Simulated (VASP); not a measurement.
# Al3Ni2 (P-3m1) in VASP: a series of runs

Al3Ni2 is run at these levels: PBEsol; tasks: single point, relaxation of cell and atoms.

Everything below comes from runs of VASP 6.6.1. Logs are shortened: lines on timing, memory, paths and dates and some standing lists are left out, and cuts for length are marked.

**1. The cell of the first run**

Symmetry: P-3m1, No. 164, trigonal system. Conventional cell: a = 4.003 Å, b = 4.003 Å, c = 4.859 Å, α = 90.00°, β = 90.00°, γ = 120.00°. Al (site symmetry -3m) has 6 Ni at 2.42 Å and 6 Al at 2.88 Å within 3.2 Å. Within 3.2 Å of Al (site symmetry 3m) lie 5 Ni at 2.42 to 2.52 Å and 6 Al at 2.72 to 2.88 Å. Ni (site symmetry 3m) has 8 Al at 2.42 to 2.52 Å and 3 Ni at 2.71 Å within 3.2 Å.

**2. Single point, PBEsol**

Input file INCAR:

```
SYSTEM = Al3Ni2
  PREC = Accurate
  ENCUT = 520
  EDIFF = 1E-6
  ISMEAR = 0
  SIGMA = 0.1
  LREAL = .FALSE.
  LASPH = .TRUE.
  NELM = 80
  ALGO = Fast
  ISIF = 2
  LWAVE = .FALSE.
  LCHARG = .FALSE.
  GGA = PS
  NBANDS = 22
```

Input file KPOINTS:

```
regular mesh
0
G
  12 12 8
  0 0 0
```

Input file POSCAR:

```
Al3Ni2
1.0
    4.0030351879      0.0000000000      0.0000000000
   -2.0015175939      3.4667301650      0.0000000000
    0.0000000000      0.0000000000      4.8591749903
Al Ni
3 2
Direct
    0.0000000000      0.0000000000      0.0000000000
    0.3333333333      0.6666666667      0.6477478904
    0.6666666667      0.3333333333      0.3522521096
    0.3333333333      0.6666666667      0.1455322295
    0.6666666667      0.3333333333      0.8544677705
```

Potentials or basis: VASP PAW PBE potentials, release 64 (Al, Ni).

The run is started by

```bash
$ cat potpaw_PBE.64/Al/POTCAR potpaw_PBE.64/Ni/POTCAR > POTCAR
$ mpirun -np 1 vasp_std > vasp.out
```

OUTCAR:

```text
SYSTEM = Al3Ni2
   PREC = Accurate
   ENCUT = 520
   EDIFF = 1E-6
   ISMEAR = 0
   LREAL = .FALSE.
   LASPH = .TRUE.
   NELM = 80
   ISIF = 2
   GGA = PS

 ion  position               nearest neighbor table
   1  0.000  0.000  0.000-   4 2.42   5 2.42   5 2.42   4 2.42   5 2.42   4 2.42   2 2.88   3 2.88
                             2 2.88   3 2.88   3 2.88   2 2.88
   2  0.333  0.667  0.648-   4 2.42   4 2.44   5 2.52   5 2.52   5 2.52   3 2.72   3 2.72   3 2.72
                             1 2.88   1 2.88   1 2.88
   3  0.667  0.333  0.352-   5 2.42   5 2.44   4 2.52   4 2.52   4 2.52   2 2.72   2 2.72   2 2.72
                             1 2.88   1 2.88   1 2.88
   4  0.333  0.667  0.146-   1 2.42   1 2.42   1 2.42   2 2.42   2 2.44   3 2.52   3 2.52   3 2.52
                             5 2.71   5 2.71   5 2.71
   5  0.667  0.333  0.854-   1 2.42   1 2.42   1 2.42   3 2.42   3 2.44   2 2.52   2 2.52   2 2.52
                             4 2.71   4 2.71   4 2.71

  LATTYP: Found a hexagonal cell.
 ALAT       =     4.0030351879
 C/A-ratio  =     1.2138726647

  Lattice vectors:

 A1 = (   4.0030351879,   0.0000000000,   0.0000000000)
 A2 = (  -2.0015175939,   3.4667301650,   0.0000000000)
 A3 = (   0.0000000000,   0.0000000000,   4.8591749903)

Analysis of symmetry for initial positions (statically):
=====================================================================
 Subroutine PRICEL returns:
 Original cell was already a primitive cell.

 Routine SETGRP: Setting up the symmetry group for a
 hexagonal supercell.

 Subroutine GETGRP returns: Found 12 space group operations
 (whereof 12 operations were pure point group operations)
 out of a pool of 24 trial point group operations.

The static configuration has the point symmetry D_3d.

Analysis of symmetry for dynamics (positions and initial velocities):
=====================================================================
 Subroutine PRICEL returns:
 Original cell was already a primitive cell.

 Routine SETGRP: Setting up the symmetry group for a
 hexagonal supercell.

 Subroutine GETGRP returns: Found 12 space group operations
 (whereof 12 operations were pure point group operations)
 out of a pool of 24 trial point group operations.

The dynamic configuration has the point symmetry D_3d.

 Subroutine INISYM returns: Found 12 space group operations
 (whereof 12 operations are pure point group operations),
 and found     1 'primitive' translations

----------------------------------------------------------------------------------------

                                     Primitive cell

  volume of cell :      67.4329

  direct lattice vectors                    reciprocal lattice vectors
     4.003035188  0.000000000  0.000000000     0.249810445  0.144228127  0.000000000
    -2.001517594  3.466730165  0.000000000     0.000000000  0.288456255  0.000000000
     0.000000000  0.000000000  4.859174990     0.000000000  0.000000000  0.205796252

  length of vectors
     4.003035188  4.003035188  4.859174990     0.288456255  0.288456255  0.205796252

  position of ions in fractional coordinates (direct lattice)
     0.000000000  0.000000000  0.000000000
     0.333333333  0.666666667  0.647747890
     0.666666667  0.333333333  0.352252110
     0.333333333  0.666666667  0.145532229
     0.666666667  0.333333333  0.854467771

  ion indices of the primitive-cell ions
   primitive index   ion index
                 1           1
                 2           2
                 3           3
                 4           4
                 5           5

----------------------------------------------------------------------------------------

 KPOINTS: regular mesh

Automatic generation of k-mesh.
 Grid dimensions read from file:
 generate k-points for:   12   12    8

 Generating k-lattice:

  Cartesian coordinates                     Fractional coordinates (reciprocal lattice)
     0.020817537  0.012019011  0.000000000     0.083333333  0.000000000  0.000000000
     0.000000000  0.024038021  0.000000000     0.000000000  0.083333333  0.000000000
     0.000000000  0.000000000  0.025724531     0.000000000  0.000000000  0.125000000

  Length of vectors
     0.024038021  0.024038021  0.025724531

  Shift w.r.t. Gamma in fractional coordinates (k-lattice)
     0.000000000  0.000000000  0.000000000

 Subroutine IBZKPT returns following result:
 ===========================================

 Found    131 irreducible k-points:

 Following reciprocal coordinates:
            Coordinates               Weight
  0.000000  0.000000  0.000000      1.000000
  0.083333 -0.000000  0.000000      6.000000
  0.166667  0.000000  0.000000      6.000000
  0.250000  0.000000  0.000000      6.000000
  0.333333 -0.000000  0.000000      6.000000
  0.416667 -0.000000  0.000000      6.000000
[... 16 lines left out ...]
  0.166667  0.000000  0.125000      6.000000
  0.000000  0.166667  0.125000      6.000000
 [... further k-points ...]
   k-points           NKPTS =    131   k-points in BZ     NKDIM =    131   number of bands    NBANDS=     22
   number of dos      NEDOS =    301   number of ions     NIONS =      5
   total plane-waves  NPLWV =  32400
   dimension x,y,z NGX =    30 NGY =   30 NGZ =   36
   dimension x,y,z NGXF=    60 NGYF=   60 NGZF=   72
   ions per type =               3   2
   NGX,Y,Z   is equivalent  to a cutoff of  12.46, 12.46, 12.32 a.u.
   NGXF,Y,Z  is equivalent  to a cutoff of  24.92, 24.92, 24.63 a.u.
 SYSTEM =  Al3Ni2
   PREC   = accura    normal or accurate (medium, high low for compatibility)
   ISTART =      0    job   : 0-new  1-cont  2-samecut
   ICHARG =      2    charge: 1-file 2-atom 10-const
   ISPIN  =      1    spin polarized calculation?
   LNONCOLLINEAR =      F non collinear calculations
   LSORBIT =      F    spin-orbit coupling
   LASPH  =      T    aspherical Exc in radial PAW
   ENCUT  =  520.0 eV  38.22 Ry    6.18 a.u.   7.44  7.44  9.03*2*pi/ulx,y,z
   NELM   =     80;   NELMIN=  2; NELMDL= -5     # of ELM steps
   EDIFF  = 0.1E-05   stopping-criterion for ELM
   LREAL  =      F    real-space projection
   EDIFFG = 0.1E-04   stopping-criterion for IOM
   NSW    =      0    number of steps for IOM
   IBRION =     -1    ionic relax: 0-MD 1-quasi-New 2-CG
   NFREE  =      0    steps in history (QN), initial steepest desc. (CG)
   ISIF   =      2    stress and relaxation
   ISYM   =      2    0-nonsym 1-usesym 2-fastsym
   POTIM  = 0.5000    time-step for ionic-motion
   TEBEG  =    0.0;   TEEND  =   0.0 temperature during run
   PSTRESS=    0.0 pullay stress
   NELECT =      29.0000    total number of electrons
   NUPDOWN=      -1.0000    fix difference up-down
   EMIN   =  10.00;   EMAX   =-10.00  energy-range for DOS
   EFERMI =   0.00;   METHOD = LEGACY
   ISMEAR =     0;   SIGMA  =   0.10  broadening in eV -4-tet -1-fermi 0-gaus
   EFERMI_NEDOS =   21; number of points for ismear=-14 and -15
   IALGO  =     68    algorithm
   IMIX   =      4    mixing-type and parameters
     AMIX     =   0.40;   BMIX     =  1.00
     AMIX_MAG =   1.60;   BMIX_MAG =  1.00
  volume/ion in A,a.u.               =      13.49        91.01
  Fermi-wavevector in a.u.,A,eV,Ry     =   1.235711  2.335155 20.775840  1.526981
  Thomas-Fermi vector in A             =   2.370349
   LORBIT       =      0    0 simple, 1 ext, 2 COOP (PROOUT), +10 PAW based schemes
   GGA     = PS    functional components
   LHFCALC =     F    Hartree Fock is set to
   AEXX    =    0.0000 exact exchange contribution
   IVDW    =     0    specifies the selected vdW correction
   LEPSILON=     F    determine dielectric tensor
   LRPA    =     F    only Hartree local field effects (RPA)
 non-spin polarized calculation
 RMM-DIIS sequential band-by-band and
 Gauss-broadening in eV      SIGMA  =   0.10
  energy-cutoff  :      520.00
  volume of cell :       67.43
 maximum number of plane-waves:      1842
 NGX is ok and might be reduce to    30

 number of electron      28.9999986 magnetization

 Free energy of the ion-electron system (eV)
  ---------------------------------------------------
  ext. energy  EPLUGINS =         0.00000000
  ---------------------------------------------------
  free energy    TOTEN  =       -27.66879047 eV

  energy without entropy =      -27.66221119  energy(sigma->0) =      -27.66550083

 E-fermi :   8.4996     XC(G=0): -11.3633

 val. band max:        8.4982609952   @ k =  -0.0833   0.2500   0.2500
 cond. band min:       8.5009612028   @ k =   0.1667   0.0833   0.5000
 fundamental gap:      0.0027002076
 Fermi energy:         8.4995683829

 k-point     1 :       0.0000    0.0000    0.0000
  band No.  band energies     occupation
      1      -2.0639      2.00000
      2       3.2780      2.00000
      3       3.6674      2.00000
      4       4.9197      2.00000
      5       4.9197      2.00000
      6       5.4962      2.00000
[... 14 lines left out ...]
     21      15.4407      0.00000
     22      15.4417      0.00000

 k-point     2 :       0.0833   -0.0000    0.0000
  band No.  band energies     occupation
      1      -1.9768      2.00000
      2       3.3304      2.00000
      3       3.6990      2.00000
      4       4.8801      2.00000
      5       4.9539      2.00000
      6       5.4505      2.00000
[... 14 lines left out ...]
     21      14.9631      0.00000
     22      15.0595      0.00000

 k-point     3 :       0.1667    0.0000    0.0000
  band No.  band energies     occupation
      1      -1.7167      2.00000
      2       3.4711      2.00000
      3       3.7618      2.00000
      4       4.7406      2.00000
      5       5.0548      2.00000
      6       5.3140      2.00000
[... 14 lines left out ...]
     21      14.4666      0.00000
     22      15.1509      0.00000
[... 476 lines left out ...]
 k-point    23 :       0.1667    0.0000    0.1250
  band No.  band energies     occupation
      1      -1.6209      2.00000
      2       2.7111      2.00000
      3       4.1491      2.00000
      4       4.8165      2.00000
      5       5.0566      2.00000
      6       5.3230      2.00000
[... 14 lines left out ...]
     21      14.6808      0.00000
     22      15.4919      0.00000

 k-point    24 :       0.0000    0.1667    0.1250
  band No.  band energies     occupation
      1      -1.6213      2.00000
      2       2.7164      2.00000
      3       4.2184      2.00000
      4       4.7279      2.00000
      5       5.0221      2.00000
      6       5.3564      2.00000
[... 14 lines left out ...]
     21      14.5868      0.00000
     22      14.9834      0.00000

 [... further k-points ...]

------------------------ aborting loop because EDIFF is reached ----------------------------------------

  FORCE on cell =-STRESS in cart. coord.  units (eV):
  Direction    XX          YY          ZZ          XY          YZ          ZX
  --------------------------------------------------------------------------------------
  -------------------------------------------------------------------------------------
  Total        0.0811580      0.0811580      0.1167014      0.0000000      0.0000000      0.0000000
  in kB        1.9282801      1.9282801      2.7727750      0.0000000      0.0000000      0.0000000
  external PRESSURE =       2.2097784 kB  Pullay stress =       0.0000000 kB

 VOLUME and BASIS-vectors are now :
 -----------------------------------------------------------------------------
  energy-cutoff  :      520.00
  volume of cell :       67.43
      direct lattice vectors                 reciprocal lattice vectors
     4.003035188  0.000000000  0.000000000     0.249810445  0.144228127  0.000000000
    -2.001517594  3.466730165  0.000000000     0.000000000  0.288456255  0.000000000
     0.000000000  0.000000000  4.859174990     0.000000000  0.000000000  0.205796252

 POSITION                                       TOTAL-FORCE (eV/Angst)
 -----------------------------------------------------------------------------------
      0.00000      0.00000      0.00000        -0.000000      0.000000      0.000000
     -0.00000      2.31115      3.14752        -0.000000      0.000000      0.004274
      2.00152      1.15558      1.71165         0.000000     -0.000000     -0.004274
     -0.00000      2.31115      0.70717        -0.000000     -0.000000      0.013210
      2.00152      1.15558      4.15201         0.000000      0.000000     -0.013210
 -----------------------------------------------------------------------------------
    total drift:                               -0.000000      0.000000      0.000000

  FREE ENERGIE OF THE ION-ELECTRON SYSTEM (eV)
  ---------------------------------------------------
  free  energy   TOTEN  =       -27.6687904747 eV

  energy  without entropy=      -27.6622111933  energy(sigma->0) =      -27.66550083
```

Run time: 2 min. Hardware: 1 thread of AMD EPYC 9R45 (Zen 5), shared host; peak memory 0.26 GiB.

Results:

* Free energy: -27.6688 eV
* Pressure: 0.2 GPa
* Largest force: 0.013 eV/Å
* Band gap on the k mesh: zero (an odd number of electrons rules out a gap without spin polarisation)

Forces in eV/Å, atoms in the order of the input:
```
Al   0.000  0.000  0.000
Al   0.000  0.000  0.004
Al   0.000  0.000 -0.004
Ni   0.000  0.000  0.013
Ni   0.000  0.000 -0.013
```

Caveat: the PAW data sets were made with another functional, which shifts forces and pressure a little.

**3. Relaxation of cell and atoms, PBEsol**

Input file INCAR:

```
  PREC = Accurate
  ENCUT = 600
  EDIFF = 1E-6
  ISMEAR = 0
  SIGMA = 0.1
  LREAL = F
  LASPH = T
  NELM = 80
  ALGO = Fast
  ISIF = 3
  LWAVE = F
  LCHARG = F
  GGA = PS
  IBRION = 2
  NSW = 80
  EDIFFG = -0.01
```

Input file KPOINTS:

```
Automatic mesh
0
Gamma
  12 12 8
```

Input file POSCAR:

```
Al3Ni2
1.0
    4.0140802913      0.0000000000      0.0000000000
   -2.0070401456      3.4762955051      0.0000000000
    0.0000000000      0.0000000000      4.8377437498
Al Ni
3 2
Direct
    0.0000000000      0.0000000000      0.0000000000
    0.3333333333      0.6666666667      0.6474678325
    0.6666666667      0.3333333333      0.3525321675
    0.3333333333      0.6666666667      0.1458370905
    0.6666666667      0.3333333333      0.8541629095
```

Potentials or basis: VASP PAW PBE potentials, release 64 (Al, Ni).

The run is started by

```bash
$ cat potpaw_PBE.64/Al/POTCAR potpaw_PBE.64/Ni/POTCAR > POTCAR
$ mpirun -np 1 vasp_std > vasp.out
```

Wall time 4.5 min (1 thread of AMD EPYC 9R45 (Zen 5), shared host); peak memory 0.31 GiB.

Results (log left out):

| Quantity | Value |
| --- | --- |
| Free energy | -27.6688 eV |
| Relaxed volume | 13.50 Å³/atom |
| Relaxed cell | a = 4.004 Å, b = 4.004 Å, c = 4.861 Å, α = 90.00°, β = 90.00°, γ = 120.00° |
| Space group after relaxing (to 0.1 Å) | P-3m1 (No. 164) |
| Energy gained by relaxing | 0.4 meV/atom |
| Ionic steps | 5 |
| Pressure after relaxing | 0.1 GPa |
| Largest force after relaxing | 0.006 eV/Å |
| Band gap on the k mesh | zero (an odd number of electrons rules out a gap without spin polarisation) |

Forces in eV/Å, atoms in the order of the input:
```
Al   0.000  0.000  0.000
Al   0.000  0.000  0.006
Al   0.000  0.000 -0.006
Ni   0.000  0.000  0.002
Ni   0.000  0.000 -0.002
```

Stress tensor (GPa, compression positive):
```
0.03 0.00 0.00
0.00 0.03 0.00
0.00 0.00 0.10
```

Step by step:
| step | energy change (eV) | largest force (eV/Å) | pressure (GPa) | volume (Å³) |
| --- | --- | --- | --- | --- |
| 1 | 0.0000 | 0.0235 | -0.05 | 67.51 |
| 2 | -0.0020 | 0.0129 | 0.04 | 67.47 |
| 3 | -0.0020 | 0.0128 | 0.22 | 67.47 |
| 4 | -0.0020 | 0.0132 | 0.02 | 67.47 |
| 5 | -0.0020 | 0.0065 | 0.05 | 67.49 |

Final structure:
```
CELL_PARAMETERS angstrom
4.00401 0.00000 0.00000
-2.00201 3.46758 0.00000
0.00000 0.00000 4.86072
ATOMIC_POSITIONS crystal
Al 0.00000 0.00000 0.00000
Al 0.33333 0.66667 0.64778
Al 0.66667 0.33333 0.35222
Ni 0.33333 0.66667 0.14568
Ni 0.66667 0.33333 0.85432
```

Levels at points of the mesh, in eV from the Fermi level:
```
           k point  band 13  band 14  band 15  band 16  band 17  band 18
(0.00, 0.00, 0.00)    -1.30     1.27     1.27     3.16     3.16     4.37
(0.50, 0.00, 0.00)    -1.56    -1.53    -1.24     1.36     2.08     2.21
(0.00, 0.00, 0.50)     2.74     2.74     2.87     2.87     3.29     4.23
(0.50, 0.00, 0.50)    -1.72    -1.06    -0.32     1.54     2.12     3.25
```

Caveat: the PAW data sets were made with another functional, which shifts forces and pressure a little. Spin polarisation is off, so any magnetic state and its effect on volume and gap are missing.
